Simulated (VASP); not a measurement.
# Ti (Fm-3m) in VASP: elastic constants with PBEsol

Aim: the elastic constants of Ti with PBEsol.

Everything below comes from runs of VASP 6.6.1. Logs are shortened: lines on timing, memory, paths and dates and some standing lists are left out, and cuts for length are marked.

## (1) The cell of the first run

Symmetry: Fm-3m, No. 225, cubic system. Conventional cell: a = 3.951 Å, b = 3.951 Å, c = 3.951 Å, α = 90.00°, β = 90.00°, γ = 90.00°. Ti (site symmetry m-3m) has 12 Ti at 2.79 Å within 3.7 Å.

This isn't the form of Ti at room conditions, which is hcp.

## (2) Elastic constants, PBEsol

Contents of INCAR:

```
ALGO = Normal ; EDIFF = 1E-8
ENCUT = 600 ; GGA = PS
IBRION = 6 ; ISIF = 3
ISMEAR = -1 ; LASPH = True
LCHARG = False ; LREAL = False
LWAVE = False ; NELM = 100
NFREE = 2 ; NSW = 1
POTIM = 0.015 ; PREC = Accurate
SIGMA = 0.15
```

Contents of KPOINTS:

```
k-points
0
Gamma
  20 20 20
```

Contents of POSCAR:

```
Ti
1.0
    0.0000000000      1.9753191670      1.9753191670
    1.9753191670      0.0000000000      1.9753191670
    1.9753191670      1.9753191670      0.0000000000
Ti
1
Direct
    0.0000000000      0.0000000000      0.0000000000
```

Potentials or basis: VASP PAW PBE potentials, release 64 (Ti_sv).

Started as:

```bash
$ cat potpaw_PBE.64/Ti_sv/POTCAR > POTCAR
$ mpirun -np 1 vasp_std > vasp.out
```

OUTCAR:

```text
EDIFF = 1E-8
   ENCUT = 600
   GGA = PS
   IBRION = 6
   ISIF = 3
   ISMEAR = -1
   LASPH = True
   LREAL = False
   NELM = 100
   NFREE = 2
   NSW = 1
   POTIM = 0.015
   PREC = Accurate

 ion  position               nearest neighbor table
   1  0.000  0.000  0.000-

  LATTYP: Found a face centered cubic cell.
 ALAT       =     3.9506383340

  Lattice vectors:

 A1 = (   0.0000000000,   1.9753191670,   1.9753191670)
 A2 = (   1.9753191670,   0.0000000000,   1.9753191670)
 A3 = (   1.9753191670,   1.9753191670,   0.0000000000)

Analysis of symmetry for initial positions (statically):
=====================================================================
 Subroutine PRICEL returns:
 Original cell was already a primitive cell.

 Routine SETGRP: Setting up the symmetry group for a
 face centered cubic supercell.

 Subroutine GETGRP returns: Found 48 space group operations
 (whereof 48 operations were pure point group operations)
 out of a pool of 48 trial point group operations.

The static configuration has the point symmetry O_h .

Analysis of symmetry for dynamics (positions and initial velocities):
=====================================================================
 Subroutine PRICEL returns:
 Original cell was already a primitive cell.

 Routine SETGRP: Setting up the symmetry group for a
 face centered cubic supercell.

 Subroutine GETGRP returns: Found 48 space group operations
 (whereof 48 operations were pure point group operations)
 out of a pool of 48 trial point group operations.

The dynamic configuration has the point symmetry O_h .

 Subroutine INISYM returns: Found 48 space group operations
 (whereof 48 operations are pure point group operations),
 and found     1 'primitive' translations

----------------------------------------------------------------------------------------

                                     Primitive cell

  volume of cell :      15.4149

  direct lattice vectors                    reciprocal lattice vectors
     0.000000000  1.975319167  1.975319167    -0.253123651  0.253123651  0.253123651
     1.975319167  0.000000000  1.975319167     0.253123651 -0.253123651  0.253123651
     1.975319167  1.975319167  0.000000000     0.253123651  0.253123651 -0.253123651

  length of vectors
     2.793523156  2.793523156  2.793523156     0.438423025  0.438423025  0.438423025

  position of ions in fractional coordinates (direct lattice)
     0.000000000  0.000000000  0.000000000

  ion indices of the primitive-cell ions
   primitive index   ion index
                 1           1

----------------------------------------------------------------------------------------

 KPOINTS: k-points

Automatic generation of k-mesh.
 Grid dimensions read from file:
 generate k-points for:   20   20   20

 Generating k-lattice:

  Cartesian coordinates                     Fractional coordinates (reciprocal lattice)
    -0.012656183  0.012656183  0.012656183     0.050000000  0.000000000  0.000000000
     0.012656183 -0.012656183  0.012656183     0.000000000  0.050000000  0.000000000
     0.012656183  0.012656183 -0.012656183     0.000000000  0.000000000  0.050000000

  Length of vectors
     0.021921151  0.021921151  0.021921151

  Shift w.r.t. Gamma in fractional coordinates (k-lattice)
     0.000000000  0.000000000  0.000000000

 Subroutine IBZKPT returns following result:
 ===========================================

 Found    256 irreducible k-points:

 Following reciprocal coordinates:
            Coordinates               Weight
  0.000000  0.000000  0.000000      1.000000
  0.050000  0.000000  0.000000      8.000000
  0.100000  0.000000  0.000000      8.000000
  0.150000  0.000000  0.000000      8.000000
  0.200000  0.000000  0.000000      8.000000
  0.250000  0.000000  0.000000      8.000000
[... 16 lines left out ...]
 -0.400000  0.050000  0.000000     24.000000
 -0.350000  0.050000  0.000000     24.000000
 [... further k-points ...]
[... 24 lines left out ...]
   ISIF   =      3    stress and relaxation
   ISYM   =      2    0-nonsym 1-usesym 2-fastsym
   POTIM  = 0.0150    time-step for ionic-motion
   TEBEG  =    0.0;   TEEND  =   0.0 temperature during run
   PSTRESS=    0.0 pullay stress
   NELECT =      12.0000    total number of electrons
   NUPDOWN=      -1.0000    fix difference up-down
   EMIN   =  10.00;   EMAX   =-10.00  energy-range for DOS
   EFERMI =   0.00;   METHOD = LEGACY
   ISMEAR =    -1;   SIGMA  =   0.15  broadening in eV -4-tet -1-fermi 0-gaus
   EFERMI_NEDOS =   21; number of points for ismear=-14 and -15
   IALGO  =     38    algorithm
   IMIX   =      4    mixing-type and parameters
     AMIX     =   0.40;   BMIX     =  1.00
     AMIX_MAG =   1.60;   BMIX_MAG =  1.00
  volume/ion in A,a.u.               =      15.41       104.03
  Fermi-wavevector in a.u.,A,eV,Ry     =   1.505987  2.845903 30.857982  2.267998
  Thomas-Fermi vector in A             =   2.616764
   LORBIT       =      0    0 simple, 1 ext, 2 COOP (PROOUT), +10 PAW based schemes
   GGA     = PS    functional components
   LHFCALC =     F    Hartree Fock is set to
   AEXX    =    0.0000 exact exchange contribution
   IVDW    =     0    specifies the selected vdW correction
   LEPSILON=     F    determine dielectric tensor
   LRPA    =     F    only Hartree local field effects (RPA)
 finite differences with symmetry
 non-spin polarized calculation
  energy-cutoff  :      600.00
  volume of cell :       15.41
 maximum number of plane-waves:       532
   NGX = 11   NGY = 11   NGZ = 11

--------------------------------------- Ionic step        1  -------------------------------------------

 number of electron      11.9999999 magnetization

 Free energy of the ion-electron system (eV)
  ---------------------------------------------------
  ext. energy  EPLUGINS =         0.00000000
  ---------------------------------------------------
  free energy    TOTEN  =        -8.30261550 eV

  energy without entropy =       -8.19315225  energy(sigma->0) =       -8.24788388

------------------------ aborting loop because EDIFF is reached ----------------------------------------

  FORCE on cell =-STRESS in cart. coord.  units (eV):
  Direction    XX          YY          ZZ          XY          YZ          ZX
  --------------------------------------------------------------------------------------
  -------------------------------------------------------------------------------------
  Total        1.0145208      1.0145208      1.0145208      0.0000000      0.0000000      0.0000000
  in kB      105.4458975    105.4458975    105.4458975      0.0000000      0.0000000      0.0000000
  external PRESSURE =     105.4458975 kB  Pullay stress =       0.0000000 kB
[... 86 lines left out ...]
  FREE ENERGIE OF THE ION-ELECTRON SYSTEM (eV)
  ---------------------------------------------------
  free  energy   TOTEN  =        -8.2856770624 eV

  energy  without entropy=       -8.1779359855  energy(sigma->0) =       -8.23180652

[... ionic steps 4 to 12 ...]

--------------------------------------- Ionic step       13  -------------------------------------------

 number of electron      11.9999999 magnetization

------------------------ aborting loop because EDIFF is reached ----------------------------------------
[... 65 lines left out ...]
--------------------------------------- Ionic step       15  -------------------------------------------

 number of electron      12.0000000 magnetization

 Free energy of the ion-electron system (eV)
  ---------------------------------------------------
  ext. energy  EPLUGINS =         0.00000000
  ---------------------------------------------------
  free energy    TOTEN  =        -8.30261668 eV

  energy without entropy =       -8.19315352  energy(sigma->0) =       -8.24788510

 E-fermi :   9.4199     XC(G=0): -12.2170

 val. band max:        9.4178171409   @ k =   0.3500   0.0500   0.0000
 cond. band min:       9.4212279494   @ k =   0.3000   0.0000   0.0000
 fundamental gap:      0.0034108085
 Fermi energy:         9.4198947000

 k-point     1 :       0.0000    0.0000    0.0000
  band No.  band energies     occupation
      1     -46.8629      2.00000
      2     -22.6473      2.00000
      3     -22.6473      2.00000
      4     -22.6473      2.00000
      5       3.0584      2.00000
      6      10.3644      0.00368
      7      10.3644      0.00368
      8      10.3644      0.00368
      9      12.2781      0.00000
     10      12.2781      0.00000
[... 287 lines left out ...]
 k-point    24 :      -0.3500    0.0500    0.0000
  band No.  band energies     occupation
      1     -46.6928      2.00000
      2     -23.4782      2.00000
      3     -22.7778      2.00000
      4     -22.7449      2.00000
      5       6.2743      2.00000
      6       9.5818      0.50728
      7      10.3319      0.00457
      8      10.4267      0.00243
      9      12.9023      0.00000
     10      13.3646      0.00000

 [... further k-points ...]

------------------------ aborting loop because EDIFF is reached ----------------------------------------

  FORCE on cell =-STRESS in cart. coord.  units (eV):
  Direction    XX          YY          ZZ          XY          YZ          ZX
  --------------------------------------------------------------------------------------
  -------------------------------------------------------------------------------------
  Total        1.0150440      1.0150440      1.0150440      0.0000000      0.0000000      0.0000000
  in kB      105.5002804    105.5002804    105.5002804      0.0000000      0.0000000      0.0000000
  external PRESSURE =     105.5002804 kB  Pullay stress =       0.0000000 kB
[... 16 lines left out ...]
  FREE ENERGIE OF THE ION-ELECTRON SYSTEM (eV)
  ---------------------------------------------------
  free  energy   TOTEN  =        -8.3026166821 eV

  energy  without entropy=       -8.1931535207  energy(sigma->0) =       -8.24788510

 INTERNAL STRAIN TENSORS FROM STRAINED CELLS
 ============================================

 INTERNAL STRAIN TENSOR FOR ION    1 for displacements in x,y,z  (eV/Angst):
          X           Y           Z          XY          YZ          ZX
  --------------------------------------------------------------------------------
  x    -0.00000     0.00000     0.00000    -0.00000    -0.00000     0.00000
  y     0.00000     0.00000    -0.00000     0.00000    -0.00000    -0.00000
  z    -0.00000     0.00000     0.00000     0.00000     0.00000    -0.00000

 INTERNAL STRAIN TENSORS FROM DISPLACED ATOMS
 ============================================

 INTERNAL STRAIN TENSOR FOR ION    1 for displacements in x,y,z  (eV/Angst):
          X           Y           Z          XY          YZ          ZX
  --------------------------------------------------------------------------------
  x     0.00000     0.00000     0.00000     0.00000     0.00000     0.00000
  y     0.00000     0.00000     0.00000     0.00000     0.00000     0.00000
  z     0.00000     0.00000     0.00000     0.00000     0.00000     0.00000

 Eigenvectors and eigenvalues of the dynamical matrix
 ----------------------------------------------------

   1 f/i=    0.000000 THz     0.000000 2PiTHz    0.000000 cm-1     0.000000 meV
             X         Y         Z           dx          dy          dz
      0.000000  0.000000  0.000000     0.000000    1.000000    0.000000

   2 f/i=    0.000000 THz     0.000000 2PiTHz    0.000000 cm-1     0.000000 meV
             X         Y         Z           dx          dy          dz
      0.000000  0.000000  0.000000     1.000000    0.000000    0.000000

   3 f/i=    0.000000 THz     0.000000 2PiTHz    0.000000 cm-1     0.000000 meV
             X         Y         Z           dx          dy          dz
      0.000000  0.000000  0.000000     0.000000    0.000000    1.000000

--------------------------------------------------------------------------------------------------------

 ELASTIC MODULI CONTR FROM IONIC RELAXATION (kBar)
 Direction    XX          YY          ZZ          XY          YZ          ZX
 --------------------------------------------------------------------------------
 XX           0.0000      0.0000      0.0000      0.0000      0.0000      0.0000
 YY           0.0000      0.0000      0.0000      0.0000      0.0000      0.0000
 ZZ           0.0000      0.0000      0.0000      0.0000      0.0000      0.0000
 XY           0.0000      0.0000      0.0000      0.0000      0.0000      0.0000
 YZ           0.0000      0.0000      0.0000      0.0000      0.0000      0.0000
 ZX           0.0000      0.0000      0.0000      0.0000      0.0000      0.0000
 --------------------------------------------------------------------------------

 TOTAL ELASTIC MODULI (kBar)
 Direction    XX          YY          ZZ          XY          YZ          ZX
 --------------------------------------------------------------------------------
 XX        1451.2966   1298.8537   1298.8537      0.0000     -0.0000      0.0000
 YY        1298.8537   1451.2966   1298.8537      0.0000     -0.0000      0.0000
 ZZ        1298.8537   1298.8537   1451.2966     -0.0000     -0.0000      0.0000
 XY           0.0000      0.0000     -0.0000    678.5280      0.0000      0.0000
 YZ          -0.0000     -0.0000     -0.0000      0.0000    678.5280     -0.0000
 ZX           0.0000      0.0000      0.0000      0.0000     -0.0000    678.5280
 --------------------------------------------------------------------------------
```

Run time: 48 min. Hardware: 1 thread of Intel Xeon 8259CL, shared host; peak memory 0.8 GiB.

What came out:

* Elastic constants C11, C12, C44: 156, 140, 68 GPa
* Voigt bulk modulus: 146 GPa

Elastic tensor in Voigt notation (GPa, in the Cartesian axes of the cell as first typed):
```
156 140 140   0   0   0
140 156 140   0   0   0
140 140 156   0   0   0
  0   0   0  68   0   0
  0   0   0   0  68   0
  0   0   0   0   0  68
```

Clamped-ion elastic tensor (GPa):
```
156 140 140   0   0   0
140 156 140   0   0   0
140 140 156   0   0   0
  0   0   0  68   0   0
  0   0   0   0  68   0
  0   0   0   0   0  68
```

Pressure term: the cell is under a pressure of 10.5 GPa, the mean of the first three numbers on the first "in kB" line of OUTCAR. By the convention of its IBRION = 6 tables, VASP leaves the pressure out of the nine constants of the upper-left block (C11, C12, …, C33). The slopes of stress against strain, which give the moduli and decide stability, include it. So 10.5 GPa was added to those nine, and the others, such as C44, are unchanged. That makes C11 156 GPa in place of 145, and the Voigt bulk modulus 146 GPa in place of 135. The table in the OUTCAR excerpt is as VASP printed it.

Caveat: the cell is under stress, which shifts elastic constants; the PAW data sets were made with another functional, which shifts forces and pressure a little.
